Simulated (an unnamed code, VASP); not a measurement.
Two plane-wave programs on InSb

```
CELL_PARAMETERS angstrom
5.92042 0.00000 0.00000
0.00000 5.93800 0.00000
0.00000 0.00000 3.22250
ATOMIC_POSITIONS crystal
In 0.00000 0.00000 0.00881
In 0.50000 0.50000 0.99120
Sb 0.00000 0.50000 0.27700
Sb 0.50000 0.00000 0.72300
```

Alike in both runs: task single point; functional PBE; k mesh 8 × 8 × 14; no spin polarisation.

|  | VASP | unnamed code |
| --- | --- | --- |
| version | VASP 6.6.1 | unnamed code |
| potentials or method | VASP PAW PBE potentials, release 64 (In_d, Sb) | scalar-relativistic, plane waves, PAW |
| plane-wave cutoff (eV) | 520 | 420 |
| occupations | methfessel-paxton of order 1, width 0.2 eV | cold, width 0.2 eV |
| valence electrons in the cell | 36 | 56 |

The unnamed code gave:

```
gap on the k mesh at the Fermi level (eV)                     : none
pressure (GPa)                                                : 0.0
traceless stress, the component that is largest in VASP (GPa) : 0.33
rms of the force components (eV/Å)                            : 0.026
```

Task: Which values does VASP return?

Result: gap on the k mesh at the Fermi level (eV): none; pressure (GPa): 0.0; traceless stress, the component that is largest in VASP (GPa): 0.29; rms of the force components (eV/Å): 0.025.

Atom by atom the forces differ by 0.001 eV/Å (rms over components). A gap of «none» marks a metal or a gap that the smearing closes. VASP's potentials hold 36 valence electrons a cell and the unnamed code's 56, so a difference there can come from the potentials and not from the codes.

Spin-orbit coupling is off throughout.

How long it took:

- unnamed code: 54 s of wall time on 1 thread of an Intel Xeon at 2.7 GHz, started by `dft run input.yaml --threads 1 --pin off --max-ram 2560MiB --backend cpu --events-out ev --progress --plain --runs-dir out`.

Each time is that of a single run on a shared host, so it is rough. A time includes anything else that the run computed. The unnamed code was a development build. These times show the scale of the cost.
